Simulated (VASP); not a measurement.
# B18AsN17 (a cell with a defect) in VASP: relaxation of the atoms with PBE

Aim: the relaxation of the atoms of B18AsN17 (a cell with a defect) with PBE.

Program: VASP 6.6.1. These are calculated values, not measurements. Logs are shortened: lines on timing, memory, paths and dates and some standing lists are left out, and cuts for length are marked.

### 1 The cell of the first run

The cell holds a defect, 36 atoms: a = 7.495 Å, b = 7.495 Å, c = 6.636 Å, α = 90.00°, β = 90.00°, γ = 120.00°.

### 2 Relaxation of the atoms, PBE

INCAR reads:

```
PREC = Accurate
ENCUT = 520
EDIFF = 1E-7
ISMEAR = -1
SIGMA = 0.01
LREAL = Auto
LASPH = T
NELM = 80
ALGO = Normal
ISIF = 2
LWAVE = F
LCHARG = F
GGA = PE
IBRION = 2
NSW = 60
EDIFFG = -0.03
LUSENCCL = F
```

KPOINTS reads:

```
Automatic mesh
0
Gamma
  3 3 3
```

POSCAR reads:

```
B18AsN17
1.0
    7.4947200000      0.0000000000      0.0000000000
   -3.7473600000      6.4906179144      0.0000000000
    0.0000000000      0.0000000000      6.6357000000
B As N
18 1 17
Direct
    0.1111111111      0.2222222222      0.2500000000
    0.1111111111      0.5555555556      0.2500000000
    0.1111111111      0.8888888889      0.2500000000
    0.4444444444      0.2222222222      0.2500000000
    0.4444444444      0.5555555556      0.2500000000
    0.4444444444      0.8888888889      0.2500000000
    0.7777777778      0.2222222222      0.2500000000
    0.7777777778      0.5555555556      0.2500000000
    0.7777777778      0.8888888889      0.2500000000
    0.2222222222      0.1111111111      0.7500000000
    0.2222222222      0.4444444444      0.7500000000
    0.2222222222      0.7777777778      0.7500000000
    0.5555555556      0.1111111111      0.7500000000
    0.5555555556      0.4444444444      0.7500000000
    0.5555555556      0.7777777778      0.7500000000
    0.8888888889      0.1111111111      0.7500000000
    0.8888888889      0.4444444444      0.7500000000
    0.8888888889      0.7777777778      0.7500000000
    0.1111111111      0.2222222222      0.7500000000
    0.1111111111      0.5555555556      0.7500000000
    0.1111111111      0.8888888889      0.7500000000
    0.4444444444      0.2222222222      0.7500000000
    0.4444444444      0.5555555556      0.7500000000
    0.4444444444      0.8888888889      0.7500000000
    0.7777777778      0.2222222222      0.7500000000
    0.7777777778      0.5555555556      0.7500000000
    0.7777777778      0.8888888889      0.7500000000
    0.2222222222      0.1111111111      0.2500000000
    0.2222222222      0.4444444444      0.2500000000
    0.2222222222      0.7777777778      0.2500000000
    0.5555555556      0.1111111111      0.2500000000
    0.5555555556      0.4444444444      0.2500000000
    0.5555555556      0.7777777778      0.2500000000
    0.8888888889      0.1111111111      0.2500000000
    0.8888888889      0.4444444444      0.2500000000
    0.8888888889      0.7777777778      0.2500000000
```

Potentials or basis: VASP PAW PBE potentials, release 64 (B, As, N).

Run with:

```
$ cat potpaw_PBE.64/B/POTCAR potpaw_PBE.64/As/POTCAR potpaw_PBE.64/N/POTCAR > POTCAR
$ mpirun -np 1 vasp_std > vasp.out
```

OUTCAR:

```text
PREC = Accurate
   ENCUT = 520
   EDIFF = 1E-7
   ISMEAR = -1
   LREAL = Auto
   LASPH = T
   NELM = 80
   ISIF = 2
   GGA = PE
   IBRION = 2
   NSW = 60
   EDIFFG = -0.03

 ion  position               nearest neighbor table
   1  0.111  0.222  0.250-  28 1.44  34 1.44  29 1.44
   2  0.111  0.556  0.250-  35 1.44  30 1.44  29 1.44
   3  0.111  0.889  0.250-  30 1.44  36 1.44  28 1.44
   4  0.444  0.222  0.250-  28 1.44  32 1.44  31 1.44
   5  0.444  0.556  0.250-  29 1.44  33 1.44  32 1.44
   6  0.444  0.889  0.250-  30 1.44  31 1.44  33 1.44
[... 28 lines left out ...]
  35  0.889  0.444  0.250-   2 1.44   7 1.44   8 1.44
  36  0.889  0.778  0.250-   3 1.44   9 1.44   8 1.44

  LATTYP: Found a hexagonal cell.
 ALAT       =     7.4947200000
 C/A-ratio  =     0.8853833099

  Lattice vectors:

 A1 = (   7.4947200000,   0.0000000000,   0.0000000000)
 A2 = (  -3.7473600000,   6.4906179144,   0.0000000000)
 A3 = (   0.0000000000,   0.0000000000,   6.6357000000)

Analysis of symmetry for initial positions (statically):
=====================================================================
 Subroutine PRICEL returns:
 Original cell was already a primitive cell.

 Routine SETGRP: Setting up the symmetry group for a
 hexagonal supercell.

 Subroutine GETGRP returns: Found 12 space group operations
 (whereof  2 operations were pure point group operations)
 out of a pool of 24 trial point group operations.

The static configuration has the point symmetry C_1h.
 The point group associated with its full space group is D_3h.

Analysis of symmetry for dynamics (positions and initial velocities):
=====================================================================
 Subroutine PRICEL returns:
 Original cell was already a primitive cell.

 Routine SETGRP: Setting up the symmetry group for a
 hexagonal supercell.

 Subroutine GETGRP returns: Found 12 space group operations
 (whereof  2 operations were pure point group operations)
 out of a pool of 24 trial point group operations.

The dynamic configuration has the point symmetry C_1h.
 The point group associated with its full space group is D_3h.

 Subroutine INISYM returns: Found 12 space group operations
 (whereof  2 operations are pure point group operations),
 and found     1 'primitive' translations

----------------------------------------------------------------------------------------

                                     Primitive cell

  volume of cell :     322.7960

  direct lattice vectors                    reciprocal lattice vectors
     7.494720000  0.000000000  0.000000000     0.133427266  0.077034268 -0.000000000
    -3.747360000  6.490617914  0.000000000     0.000000000  0.154068536  0.000000000
     0.000000000  0.000000000  6.635700000     0.000000000 -0.000000000  0.150700002

  length of vectors
     7.494720000  7.494720000  6.635700000     0.154068536  0.154068536  0.150700002

  position of ions in fractional coordinates (direct lattice)
     0.111111111  0.222222222  0.250000000
     0.111111111  0.555555556  0.250000000
     0.111111111  0.888888889  0.250000000
     0.444444444  0.222222222  0.250000000
     0.444444444  0.555555556  0.250000000
     0.444444444  0.888888889  0.250000000
[... 28 lines left out ...]
     0.888888889  0.444444444  0.250000000
     0.888888889  0.777777778  0.250000000

  ion indices of the primitive-cell ions
   primitive index   ion index
                 1           1
                 2           2
                 3           3
                 4           4
                 5           5
                 6           6
[... 28 lines left out ...]
                35          35
                36          36

----------------------------------------------------------------------------------------

 KPOINTS: Automatic mesh

Automatic generation of k-mesh.
 Grid dimensions read from file:
 generate k-points for:    3    3    3

 Generating k-lattice:

  Cartesian coordinates                     Fractional coordinates (reciprocal lattice)
     0.044475755  0.025678089 -0.000000000     0.333333333  0.000000000  0.000000000
     0.000000000  0.051356179  0.000000000     0.000000000  0.333333333  0.000000000
     0.000000000 -0.000000000  0.050233334     0.000000000  0.000000000  0.333333333

  Length of vectors
     0.051356179  0.051356179  0.050233334

  Shift w.r.t. Gamma in fractional coordinates (k-lattice)
     0.000000000  0.000000000  0.000000000

 Subroutine IBZKPT returns following result:
 ===========================================

 Found      6 irreducible k-points:

 Following reciprocal coordinates:
            Coordinates               Weight
  0.000000  0.000000  0.000000      1.000000
  0.333333  0.000000  0.000000      6.000000
  0.333333  0.333333  0.000000      2.000000
  0.000000  0.000000  0.333333      2.000000
  0.333333  0.000000  0.333333     12.000000
  0.333333  0.333333  0.333333      4.000000
   k-points           NKPTS =      6   k-points in BZ     NKDIM =      6   number of bands    NBANDS=     91
   number of dos      NEDOS =    301   number of ions     NIONS =     36
   total plane-waves  NPLWV = 156800
   dimension x,y,z NGX =    56 NGY =   56 NGZ =   50
   dimension x,y,z NGXF=   112 NGYF=  112 NGZF=  100
   ions per type =              18   1  17
   NGX,Y,Z   is equivalent  to a cutoff of  12.42, 12.42, 12.53 a.u.
   NGXF,Y,Z  is equivalent  to a cutoff of  24.84, 24.84, 25.05 a.u.
 SYSTEM =  unknown system
   PREC   = accura    normal or accurate (medium, high low for compatibility)
   ISTART =      0    job   : 0-new  1-cont  2-samecut
   ICHARG =      2    charge: 1-file 2-atom 10-const
   ISPIN  =      1    spin polarized calculation?
   LNONCOLLINEAR =      F non collinear calculations
   LSORBIT =      F    spin-orbit coupling
   LASPH  =      T    aspherical Exc in radial PAW
   ENCUT  =  520.0 eV  38.22 Ry    6.18 a.u.  13.94 13.94 12.34*2*pi/ulx,y,z
   NELM   =     80;   NELMIN=  2; NELMDL= -5     # of ELM steps
   EDIFF  = 0.1E-06   stopping-criterion for ELM
   LREAL  =      T    real-space projection
   EDIFFG = -.3E-01   stopping-criterion for IOM
   NSW    =     60    number of steps for IOM
   IBRION =      2    ionic relax: 0-MD 1-quasi-New 2-CG
   NFREE  =      1    steps in history (QN), initial steepest desc. (CG)
   ISIF   =      2    stress and relaxation
   ISYM   =      2    0-nonsym 1-usesym 2-fastsym
   POTIM  = 0.5000    time-step for ionic-motion
   TEBEG  =    0.0;   TEEND  =   0.0 temperature during run
   PSTRESS=    0.0 pullay stress
   NELECT =     144.0000    total number of electrons
   NUPDOWN=      -1.0000    fix difference up-down
   EMIN   =  10.00;   EMAX   =-10.00  energy-range for DOS
   EFERMI =   0.00;   METHOD = LEGACY
   ISMEAR =    -1;   SIGMA  =   0.01  broadening in eV -4-tet -1-fermi 0-gaus
   EFERMI_NEDOS =   21; number of points for ismear=-14 and -15
   IALGO  =     38    algorithm
   IMIX   =      4    mixing-type and parameters
     AMIX     =   0.40;   BMIX     =  1.00
     AMIX_MAG =   1.60;   BMIX_MAG =  1.00
  volume/ion in A,a.u.               =       8.97        60.51
  Fermi-wavevector in a.u.,A,eV,Ry     =   1.250891  2.363842 21.289433  1.564729
  Thomas-Fermi vector in A             =   2.384864
   LORBIT       =      0    0 simple, 1 ext, 2 COOP (PROOUT), +10 PAW based schemes
   GGA     = PE    functional components
   LHFCALC =     F    Hartree Fock is set to
   AEXX    =    0.0000 exact exchange contribution
   IVDW    =     0    specifies the selected vdW correction
   LEPSILON=     F    determine dielectric tensor
   LRPA    =     F    only Hartree local field effects (RPA)
 conjugate gradient relaxation of ions
 non-spin polarized calculation
  energy-cutoff  :      520.00
  volume of cell :      322.80
 maximum number of plane-waves:      8725
 NGX is ok and might be reduce to    56

--------------------------------------- Ionic step        1  -------------------------------------------

 number of electron     143.9999982 magnetization

 Free energy of the ion-electron system (eV)
  ---------------------------------------------------
  ext. energy  EPLUGINS =         0.00000000
  ---------------------------------------------------
  free energy    TOTEN  =      -291.94631668 eV

  energy without entropy =     -291.94631668  energy(sigma->0) =     -291.94631668

------------------------ aborting loop because EDIFF is reached ----------------------------------------

  FORCE on cell =-STRESS in cart. coord.  units (eV):
  Direction    XX          YY          ZZ          XY          YZ          ZX
  --------------------------------------------------------------------------------------
  -------------------------------------------------------------------------------------
  Total       82.7099671     82.7099671      6.9871180      0.0000000     -0.0000000     -0.0000000
  in kB      410.5255868    410.5255868     34.6801093      0.0000000     -0.0000000     -0.0000000
  external PRESSURE =     285.2437609 kB  Pullay stress =       0.0000000 kB
[... 191 lines left out ...]
  FREE ENERGIE OF THE ION-ELECTRON SYSTEM (eV)
  ---------------------------------------------------
  free  energy   TOTEN  =      -283.3740456723 eV

  energy  without entropy=     -283.3717138807  energy(sigma->0) =     -283.37287978

[... ionic steps 4 to 12 ...]

--------------------------------------- Ionic step       13  -------------------------------------------

 number of electron     143.9999992 magnetization

------------------------ aborting loop because EDIFF is reached ----------------------------------------
[... 135 lines left out ...]
--------------------------------------- Ionic step       15  -------------------------------------------

 number of electron     143.9999993 magnetization

 Free energy of the ion-electron system (eV)
  ---------------------------------------------------
  ext. energy  EPLUGINS =         0.00000000
  ---------------------------------------------------
  free energy    TOTEN  =      -302.48077138 eV

  energy without entropy =     -302.48077138  energy(sigma->0) =     -302.48077138

 E-fermi :   4.2344     XC(G=0): -10.2085

 val. band max:        3.9284596716   @ k =   0.3333   0.3333   0.0000
 cond. band min:       6.6724057360   @ k =   0.3333   0.3333   0.0000
 fundamental gap:      2.7439460643
 Fermi energy:         4.2343717064

 k-point     1 :       0.0000    0.0000    0.0000
  band No.  band energies     occupation
      1     -15.5079      2.00000
      2     -15.0209      2.00000
      3     -13.8775      2.00000
      4     -13.8775      2.00000
      5     -13.5393      2.00000
      6     -13.4885      2.00000
[... 511 lines left out ...]
     83       9.1765      0.00000
     84       9.6793      0.00000
 [bands above 84 left out]

------------------------ aborting loop because EDIFF is reached ----------------------------------------

  FORCE on cell =-STRESS in cart. coord.  units (eV):
  Direction    XX          YY          ZZ          XY          YZ          ZX
  --------------------------------------------------------------------------------------
  -------------------------------------------------------------------------------------
  Total       59.7315350     59.7315350      7.3670766      0.0000000     -0.0000000     -0.0000000
  in kB      296.4736214    296.4736215     36.5660095      0.0000000     -0.0000000     -0.0000000
  external PRESSURE =     209.8377508 kB  Pullay stress =       0.0000000 kB
[... 51 lines left out ...]
  FREE ENERGIE OF THE ION-ELECTRON SYSTEM (eV)
  ---------------------------------------------------
  free  energy   TOTEN  =      -302.4807713833 eV

  energy  without entropy=     -302.4807713833  energy(sigma->0) =     -302.48077138

 reached required accuracy - stopping structural energy minimisation
```

Wall time 24 min (1 × NVIDIA H100 80GB with 1 thread of AMD EPYC 7R13 (Zen 3), shared host); peak memory 1.4 GiB.

Results:

| Property | Result |
| --- | --- |
| Free energy | -302.4808 eV |
| Energy gained by relaxing | 292.6 meV/atom |
| Ionic steps | 15 |
| Pressure after relaxing | 21.0 GPa |
| Largest force after relaxing | 0.027 eV/Å |
| Band gap on the k mesh | 2.74 eV |

Forces on the atoms (eV/Å):
```
B    0.000  0.000  0.000
B   -0.002  0.002  0.000
B    0.001 -0.002  0.000
B    0.002  0.001  0.000
B    0.002  0.002  0.000
B    0.000  0.000  0.000
B   -0.002  0.001  0.000
B    0.000  0.000  0.000
B   -0.001 -0.002  0.000
B   -0.014  0.008  0.000
B    0.000 -0.016  0.000
B    0.016  0.010  0.000
B    0.000 -0.019  0.000
B   -0.004 -0.002  0.000
B   -0.016  0.010  0.000
B    0.014  0.008  0.000
B    0.004 -0.002  0.000
B    0.000  0.005  0.000
As   0.000  0.000  0.000
N    0.026  0.003  0.000
N    0.016  0.021  0.000
N   -0.011 -0.024  0.000
N   -0.026  0.003  0.000
N    0.000  0.000  0.000
N    0.011 -0.024  0.000
N    0.000  0.000  0.000
N   -0.016  0.021  0.000
N   -0.005  0.003  0.000
N    0.000 -0.006  0.000
N    0.003  0.002  0.000
N    0.000 -0.004  0.000
N   -0.004 -0.002  0.000
N   -0.003  0.002  0.000
N    0.005  0.003  0.000
N    0.004 -0.002  0.000
N    0.000  0.004  0.000
```

Stress tensor (GPa, compression positive):
```
29.65  0.00  0.00
 0.00 29.65  0.00
 0.00  0.00  3.66
```

Step by step:
| step | energy change (eV) | largest force (eV/Å) | pressure (GPa) |
| --- | --- | --- | --- |
| 1 | 0.0000 | 28.3743 | 28.52 |
| 2 | 16.8738 | 10.6730 | 20.83 |
| 3 | 8.5723 | 6.1139 | 23.39 |
| 4 | 5.3338 | 7.3022 | 24.04 |
| 5 | -7.2159 | 8.9996 | 22.47 |
| 6 | -9.1591 | 4.3062 | 22.29 |
| 7 | -9.4137 | 5.4613 | 21.86 |
| 8 | -9.4376 | 5.2148 | 21.91 |
| 9 | -5.2564 | 12.0498 | 24.56 |
| 10 | -10.4770 | 1.0561 | 21.10 |
| 11 | -10.4770 | 1.0289 | 21.10 |
| 12 | -10.4777 | 1.1090 | 20.96 |
| 13 | -10.5334 | 0.1481 | 20.99 |
| 14 | -10.5317 | 0.2103 | 20.97 |
| 15 | -10.5345 | 0.0265 | 20.98 |

Final structure:
```yaml
crystal:
  lattice:
    - [7.49472, 0.00000, 0.00000]
    - [-3.74736, 6.49062, 0.00000]
    - [0.00000, 0.00000, 6.63570]
  atoms:
    - { symbol: B, position: [0.11111, 0.22222, 0.25000] }
    - { symbol: B, position: [0.11125, 0.55544, 0.25000] }
    - { symbol: B, position: [0.11125, 0.88914, 0.25000] }
    - { symbol: B, position: [0.44419, 0.22209, 0.25000] }
    - { symbol: B, position: [0.44419, 0.55544, 0.25000] }
    - { symbol: B, position: [0.44444, 0.88889, 0.25000] }
    - { symbol: B, position: [0.77790, 0.22209, 0.25000] }
    - { symbol: B, position: [0.77778, 0.55556, 0.25000] }
    - { symbol: B, position: [0.77790, 0.88914, 0.25000] }
    - { symbol: B, position: [0.24427, 0.08907, 0.75000] }
    - { symbol: B, position: [0.24427, 0.48853, 0.75000] }
    - { symbol: B, position: [0.22298, 0.77816, 0.75000] }
    - { symbol: B, position: [0.55518, 0.11035, 0.75000] }
    - { symbol: B, position: [0.55795, 0.44564, 0.75000] }
    - { symbol: B, position: [0.55518, 0.77816, 0.75000] }
    - { symbol: B, position: [0.84480, 0.08907, 0.75000] }
    - { symbol: B, position: [0.88769, 0.44564, 0.75000] }
    - { symbol: B, position: [0.88769, 0.77538, 0.75000] }
    - { symbol: As, position: [0.11111, 0.22222, 0.75000] }
    - { symbol: N, position: [0.10934, 0.56520, 0.75000] }
    - { symbol: N, position: [0.10934, 0.87748, 0.75000] }
    - { symbol: N, position: [0.45586, 0.22399, 0.75000] }
    - { symbol: N, position: [0.45586, 0.56520, 0.75000] }
    - { symbol: N, position: [0.44444, 0.88889, 0.75000] }
    - { symbol: N, position: [0.76813, 0.22399, 0.75000] }
    - { symbol: N, position: [0.77778, 0.55556, 0.75000] }
    - { symbol: N, position: [0.76813, 0.87748, 0.75000] }
    - { symbol: N, position: [0.22241, 0.11092, 0.25000] }
    - { symbol: N, position: [0.22241, 0.44482, 0.25000] }
    - { symbol: N, position: [0.22224, 0.77778, 0.25000] }
    - { symbol: N, position: [0.55555, 0.11110, 0.25000] }
    - { symbol: N, position: [0.55557, 0.44445, 0.25000] }
    - { symbol: N, position: [0.55555, 0.77778, 0.25000] }
    - { symbol: N, position: [0.88852, 0.11092, 0.25000] }
    - { symbol: N, position: [0.88888, 0.44445, 0.25000] }
    - { symbol: N, position: [0.88888, 0.77776, 0.25000] }
```

Levels at points of the mesh, in eV from the valence-band top:
```tsv
k point	band 68	band 69	band 70	band 71	band 72	band 73	band 74	band 75	band 76	band 77
(0.00, 0.00, 0.00)	-1.39	-1.39	-0.79	-0.79	-0.02	3.35	3.35	3.54	3.60	3.88
```
